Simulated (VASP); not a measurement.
# Tl12Br11O (a cell with a defect) in VASP: single point with PBE

Aim: the single point of Tl12Br11O (a cell with a defect) with PBE.

All numbers are computed with VASP 6.6.1; they aren't measurements. Logs are shortened: lines on timing, memory, paths and dates and some standing lists are left out, and cuts for length are marked.

## Step 1: The cell of the first run

The cell holds a defect, 24 atoms: a = 9.092 Å, b = 12.445 Å, c = 9.944 Å, α = 90.00°, β = 90.00°, γ = 133.19°.

## Step 2: Single point, PBE

The input, INCAR:

```
PREC = Accurate
ENCUT = 520
EDIFF = 1E-7
ISMEAR = -1
SIGMA = 0.01
LREAL = Auto
LASPH = T
NELM = 100
ALGO = Normal
ISIF = 2
LWAVE = F
LCHARG = F
GGA = PE
NELECT = 240.0
NBANDS = 138
```

The input, KPOINTS:

```
Automatic mesh
0
Gamma
  3 3 2
```

The input, POSCAR:

```
Tl12Br11O
1.0
    6.6292610085     -6.2222708063      0.0000000000
    0.0000000000     12.4445416126      0.0000000000
    0.0000000000      0.0000000000      9.9435164400
Tl O Br
12 1 11
Direct
    0.3333333333      0.2734000981      0.3868988182
    0.3333333333      0.2734000981      0.8631011818
    0.5929824965      0.9159398116      0.3169769778
    0.5929824965      0.9159398116      0.9330230222
    0.0736841701      0.6562906484      0.3169769778
    0.0736841701      0.6562906484      0.9330230222
    0.3333333333      0.0264212999      0.1250000000
    0.3333333333      0.0419747111      0.6250000000
    0.6771402208      0.7178047947      0.1250000000
    0.6706574734      0.7308424546      0.6250000000
   -0.0104735541      0.3739979072      0.1250000000
   -0.0039908067      0.3935183145      0.6250000000
    0.3333333333      0.8324369114      0.1250000000
    0.3333333333      0.7945142895      0.6250000000
    0.6728905915      0.4722893520      0.1250000000
    0.6664641713      0.4675511994      0.6250000000
   -0.0062239248      0.1327320939      0.1250000000
    0.0002024954      0.1344203615      0.6250000000
    0.3333333333      0.5306034568      0.3657420810
    0.3333333333      0.5306034568      0.8842579190
    0.6699838178      0.2005823124      0.3777470409
    0.6699838178      0.2005823124      0.8722529591
   -0.0033171511      0.8639318279      0.3777470409
   -0.0033171511      0.8639318279      0.8722529591
```

Potentials or basis: VASP PAW PBE potentials, release 64 (Tl_d, O, Br).

Command:

```sh
$ cat potpaw_PBE.64/Tl_d/POTCAR potpaw_PBE.64/O/POTCAR potpaw_PBE.64/Br/POTCAR > POTCAR
$ mpirun -np 1 vasp_std > vasp.out
```

OUTCAR:

```text
PREC = Accurate
   ENCUT = 520
   EDIFF = 1E-7
   ISMEAR = -1
   LREAL = Auto
   LASPH = T
   NELM = 100
   ISIF = 2
   GGA = PE
   NELECT = 240.0

 ion  position               nearest neighbor table
   1  0.333  0.273  0.387-  19 3.21  18 3.26  16 3.26  17 3.46  15 3.46   8 3.73   7 4.03
   2  0.333  0.273  0.863-  20 3.21  18 3.26  16 3.26  17 3.46  15 3.46   8 3.73   7 4.03
   3  0.593  0.916  0.317-  13 2.63  21 3.16  17 3.28   5 3.44   9 3.59   4 3.82   7 3.94
   4  0.593  0.916  0.933-  13 2.63  22 3.16  17 3.28   6 3.44   9 3.59   3 3.82   7 3.94
   5  0.074  0.656  0.317-  13 2.63  23 3.16  15 3.28   3 3.44  11 3.59   6 3.82   7 3.94
   6  0.074  0.656  0.933-  13 2.63  24 3.16  15 3.28   4 3.44  11 3.59   5 3.82   7 3.94
   7  0.333  0.026  0.125-  13 2.41  23 3.36  24 3.36  21 3.36  22 3.36   6 3.94   5 3.94   4 3.94
                             3 3.94   2 4.03   1 4.03
   8  0.333  0.042  0.625-  14 3.08  23 3.32  24 3.32  21 3.32  22 3.32   2 3.73   1 3.73
   9  0.677  0.718  0.125-  15 3.03  23 3.29  24 3.29  19 3.31  20 3.31   4 3.59   3 3.59
  10  0.671  0.731  0.625-  16 3.25  23 3.29  24 3.29  19 3.44  20 3.44
  11  0.990  0.374  0.125-  17 3.03  21 3.29  22 3.29  19 3.31  20 3.31   6 3.59   5 3.59
  12  0.996  0.394  0.625-  18 3.25  21 3.29  22 3.29  19 3.44  20 3.44
  13  0.333  0.832  0.125-   7 2.41   6 2.63   5 2.63   4 2.63   3 2.63
  14  0.333  0.795  0.625-   8 3.08
  15  0.673  0.472  0.125-   9 3.03   6 3.28   5 3.28   2 3.46   1 3.46
  16  0.666  0.468  0.625-  10 3.25   2 3.26   1 3.26
  17  0.994  0.133  0.125-  11 3.03   4 3.28   3 3.28   2 3.46   1 3.46
  18  0.000  0.134  0.625-  12 3.25   2 3.26   1 3.26
  19  0.333  0.531  0.366-   1 3.21  11 3.31   9 3.31  12 3.44  10 3.44
  20  0.333  0.531  0.884-   2 3.21  11 3.31   9 3.31  12 3.44  10 3.44
  21  0.670  0.201  0.378-   3 3.16  11 3.29  12 3.29   8 3.32   7 3.36
  22  0.670  0.201  0.872-   4 3.16  11 3.29  12 3.29   8 3.32   7 3.36
  23  0.997  0.864  0.378-   5 3.16   9 3.29  10 3.29   8 3.32   7 3.36
  24  0.997  0.864  0.872-   6 3.16   9 3.29  10 3.29   8 3.32   7 3.36

  LATTYP: Found a base centered orthorhombic cell.
 ALAT       =    12.4445416126
 B/A-ratio  =     1.0654086289
 C/A-ratio  =     0.7990263321

  Lattice vectors:

 A1 = (   6.6292610085,   6.2222708063,   0.0000000000)
 A2 = (  -6.6292610085,   6.2222708063,   0.0000000000)
 A3 = (   0.0000000000,   0.0000000000,   9.9435164400)

Analysis of symmetry for initial positions (statically):
=====================================================================
 Subroutine PRICEL returns:
 Original cell was already a primitive cell.

 Routine SETGRP: Setting up the symmetry group for a
 base centered orthorhombic supercell.

[... 155 lines left out ...]
   POTIM  = 0.5000    time-step for ionic-motion
   TEBEG  =    0.0;   TEEND  =   0.0 temperature during run
   PSTRESS=    0.0 pullay stress
   NELECT =     240.0000    total number of electrons
   NUPDOWN=      -1.0000    fix difference up-down
   EMIN   =  10.00;   EMAX   =-10.00  energy-range for DOS
   EFERMI =   0.00;   METHOD = LEGACY
   ISMEAR =    -1;   SIGMA  =   0.01  broadening in eV -4-tet -1-fermi 0-gaus
   EFERMI_NEDOS =   21; number of points for ismear=-14 and -15
   IALGO  =     38    algorithm
   IMIX   =      4    mixing-type and parameters
     AMIX     =   0.40;   BMIX     =  1.00
     AMIX_MAG =   1.60;   BMIX_MAG =  1.00
  volume/ion in A,a.u.               =      34.18       230.66
  Fermi-wavevector in a.u.,A,eV,Ry     =   1.086802  2.053759 16.070377  1.181139
  Thomas-Fermi vector in A             =   2.222947
   LORBIT       =      0    0 simple, 1 ext, 2 COOP (PROOUT), +10 PAW based schemes
   GGA     = PE    functional components
   LHFCALC =     F    Hartree Fock is set to
   AEXX    =    0.0000 exact exchange contribution
   IVDW    =     0    specifies the selected vdW correction
   LEPSILON=     F    determine dielectric tensor
   LRPA    =     F    only Hartree local field effects (RPA)
 non-spin polarized calculation
  energy-cutoff  :      520.00
  volume of cell :      820.32
 maximum number of plane-waves:     22122
 NGX is ok and might be reduce to    70

 number of electron     240.0000006 magnetization

 Free energy of the ion-electron system (eV)
  ---------------------------------------------------
  ext. energy  EPLUGINS =         0.00000000
  ---------------------------------------------------
  free energy    TOTEN  =       -66.73078389 eV

  energy without entropy =      -66.73078389  energy(sigma->0) =      -66.73078389

 E-fermi :   1.9133     XC(G=0):  -8.4259

 val. band max:        1.6480609501   @ k =   0.3333   0.0000   0.0000
 cond. band min:       3.7444619620   @ k =   0.3333   0.0000   0.0000
 fundamental gap:      2.0964010120
 Fermi energy:         1.9132862459

 k-point     1 :       0.0000    0.0000    0.0000
  band No.  band energies     occupation
      1     -13.8562      2.00000
      2     -12.1759      2.00000
      3     -12.0740      2.00000
      4     -12.0319      2.00000
      5     -12.0265      2.00000
      6     -12.0066      2.00000
[... 1069 lines left out ...]
    131       5.5198      0.00000
    132       5.6414      0.00000
 [bands above 132 left out]

------------------------ aborting loop because EDIFF is reached ----------------------------------------

  FORCE on cell =-STRESS in cart. coord.  units (eV):
  Direction    XX          YY          ZZ          XY          YZ          ZX
  --------------------------------------------------------------------------------------
  -------------------------------------------------------------------------------------
  Total       10.1135265     10.8072578      8.7011724      0.0000000      0.0000000      0.0000000
  in kB       19.7528233     21.1077565     16.9943413      0.0000000      0.0000000      0.0000000
  external PRESSURE =      19.2849737 kB  Pullay stress =       0.0000000 kB

 VOLUME and BASIS-vectors are now :
 -----------------------------------------------------------------------------
  energy-cutoff  :      520.00
  volume of cell :      820.32
      direct lattice vectors                 reciprocal lattice vectors
     6.629261009 -6.222270806  0.000000000     0.150846376  0.000000000  0.000000000
     0.000000000 12.444541613  0.000000000     0.075423188  0.080356515  0.000000000
     0.000000000  0.000000000  9.943516440     0.000000000  0.000000000  0.100568044

 POSITION                                       TOTAL-FORCE (eV/Angst)
 -----------------------------------------------------------------------------------
      2.20975      1.32825      3.84713        -0.000000     -0.008814     -0.001459
      2.20975      1.32825      8.58226        -0.000000     -0.008814      0.001459
      3.93104      7.70875      3.15187         0.013259      0.003881     -0.000550
      3.93104      7.70875      9.27753         0.013259      0.003881      0.000550
      0.48847      7.70875      3.15187        -0.013259      0.003881     -0.000550
      0.48847      7.70875      9.27753        -0.013259      0.003881      0.000550
[... 16 lines left out ...]
      6.60727      4.54960      3.75613         0.004780     -0.001479      0.004542
      6.60727      4.54960      8.67326         0.004780     -0.001479     -0.004542
 -----------------------------------------------------------------------------------
    total drift:                               -0.000024      0.009677      0.000000

  FREE ENERGIE OF THE ION-ELECTRON SYSTEM (eV)
  ---------------------------------------------------
  free  energy   TOTEN  =       -66.7307838896 eV

  energy  without entropy=      -66.7307838896  energy(sigma->0) =      -66.73078389
```

It took 33 min on 1 thread of Intel Xeon 6975P-C (Granite Rapids), shared host; peak memory 1.3 GiB.

What came out:

| Property | Result |
| --- | --- |
| Free energy | -66.7308 eV |
| Largest force | 0.031 eV/Å |

Forces in eV/Å, atoms in the order of the input:
```
Tl   0.000 -0.009 -0.001
Tl   0.000 -0.009  0.001
Tl   0.013  0.004 -0.001
Tl   0.013  0.004  0.001
Tl  -0.013  0.004 -0.001
Tl  -0.013  0.004  0.001
Tl   0.000  0.031  0.000
Tl   0.000  0.009  0.000
Tl   0.000  0.000  0.000
Tl  -0.002 -0.007  0.000
Tl   0.000  0.000  0.000
Tl   0.002 -0.007  0.000
O    0.000 -0.015  0.000
Br   0.000 -0.011  0.000
Br   0.008 -0.007  0.000
Br  -0.003  0.014  0.000
Br  -0.008 -0.007  0.000
Br   0.003  0.014  0.000
Br   0.000 -0.003  0.004
Br   0.000 -0.003 -0.004
Br  -0.005 -0.001  0.005
Br  -0.005 -0.001 -0.005
Br   0.005 -0.001  0.005
Br   0.005 -0.001 -0.005
```

Levels at points of the mesh, in eV from the Fermi level:
```tsv
k point	band 117	band 118	band 119	band 120	band 121	band 122	band 123	band 124
(0.00, 0.00, 0.00)	-0.62	-0.40	-0.33	-0.31	2.41	2.60	2.64	2.78
(0.00, 0.00, 0.50)	-0.78	-0.58	-0.54	-0.31	2.34	2.46	2.49	2.67
```

Caveat: the cell carries a net charge on a neutralising background, which shifts energy and pressure; the cell is charged against a uniform background, so pressure and absolute levels hang on convention; spin-orbit coupling is left out, which moves the levels of the heavy elements.
